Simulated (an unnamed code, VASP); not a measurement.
# One calculation of Ru, two programs

The input INCAR:

```
PREC = Accurate
ENCUT = 520
EDIFF = 1E-7
ISMEAR = 0
SIGMA = 0.15
LREAL = False
LASPH = True
NELM = 80
ALGO = Fast
ISIF = 2
LWAVE = False
LCHARG = False
GGA = PE
NBANDS = 21
```

KPOINTS

```
Automatic mesh
0
Gamma
  24 24 14
```

Contents of POSCAR:

```
Ru
1.0
    2.7200250909      0.0000000000      0.0000000000
   -1.3600125454      2.3556108276      0.0000000000
    0.0000000000      0.0000000000      4.2967694965
Ru
2
Direct
    0.3333333333      0.6666666667      0.1976350779
    0.6666666667      0.3333333333      0.7500000000
```

Input for the unnamed code:

```yaml
crystal:
  lattice:
    - [2.7200250909, 0.0, 0.0]
    - [-1.3600125454, 2.3556108276, 0.0]
    - [0.0, 0.0, 4.2967694965]
  atoms:
    - { symbol: Ru, position: [0.3333333333, 0.6666666667, 0.1976350779] }
    - { symbol: Ru, position: [0.6666666667, 0.3333333333, 0.75] }
basis:
  ecutwfc: 420
kpoints:
  mp_grid: { grid: [24, 24, 14] }
hamiltonian:
  xc: pbe
scf:
  occupations: { method: gaussian, width: 0.15 }
output:
  forces: true
  stress: true
  eigenvalues: true
```

Alike in both runs: task single point; functional PBE; k mesh 24 × 24 × 14; occupations gaussian, width 0.15 eV; no spin polarisation.

```csv
,VASP,unnamed code
version,VASP 6.6.1,unnamed code
potentials or method,"VASP PAW PBE potentials, release 64 (Ru_pv)","scalar-relativistic, plane waves, PAW"
plane-wave cutoff (eV),520,420
valence electrons in the cell,28,32
```

VASP gave:

* gap on the k mesh at the Fermi level (eV): none
* pressure (GPa): 9.2
* traceless stress, the component that is largest in VASP (GPa): 8.10
* rms of the force components (eV/Å): 1.764

Problem. Which values does the unnamed code return?

Solution. gap on the k mesh at the Fermi level (eV): none; pressure (GPa): 9.0; traceless stress, the component that is largest in VASP (GPa): 7.95; rms of the force components (eV/Å): 1.738.

Atom by atom the forces differ by 0.026 eV/Å (rms over components). A gap of «none» marks a metal or a gap that the smearing closes. VASP's potentials hold 28 valence electrons a cell and the unnamed code's 32, so a difference there can come from the potentials and not from the codes.

How long it took:

|  | unnamed code | VASP |
| --- | --- | --- |
| wall time | 6 s | not given |
| run on | 2 threads | 1 core |
| processor | virtual AMD Turin (Zen 5) | AMD EPYC 9R45 (Zen 5) |
| launch command | `dft run input.yaml --threads 2 --pin off --max-ram 5120MiB --backend cpu --events-out ev --progress --plain --runs-dir out` | `mpirun -np 1 vasp_std > vasp.out` |

Each time is that of a single run on a shared host, so it is rough. A run may also have computed things that aren't shown. The unnamed code was a development build.
